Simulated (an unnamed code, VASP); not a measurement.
One calculation of Zr, two programs

```xyz
1
Lattice="-1.7436 1.7436 1.7436 1.7436 -1.7436 1.7436 1.7436 1.7436 -1.7436" Properties=species:S:1:pos:R:3 pbc="T T T"
Zr    0.0000    0.0000    0.0000
```

Alike in both runs: task single point; functional r2SCAN; k mesh 16 × 16 × 16; occupations gaussian, width 0.1 eV; no spin polarisation.

|  | VASP | unnamed code |
| --- | --- | --- |
| version | VASP 6.6.1 | unnamed code |
| potentials or method | VASP PAW PBE potentials, release 64 (Zr_sv) | scalar-relativistic, plane waves, PAW |
| plane-wave cutoff (eV) | 550 | 500 |
| valence electrons in the cell | 12 | 12 |

```tsv
	VASP	unnamed code	unnamed code less VASP
gap on the k mesh at the Fermi level (eV)	none	none	-
pressure (GPa)	7.9	7.9	-0.06
```

VASP's potentials were made for PBE, not for r2SCAN. A gap of «none» marks a metal or a gap that the smearing closes.

Run times:

|  | VASP | unnamed code |
| --- | --- | --- |
| wall time | not given | 2.3 s |
| run on | 1 core | 1 thread |
| processor | Intel Xeon 8259CL | not recorded |
| launch command | `mpirun -np 1 vasp_std > vasp.out` | `dft run input.yaml --threads 1 --pin off --max-ram 1331MiB --backend cpu --events-out ev --progress --plain --runs-dir out` |

Each time is that of a single run on a host shared with other jobs, which can slow it. A time includes anything else that the run computed. The unnamed code was a development build.
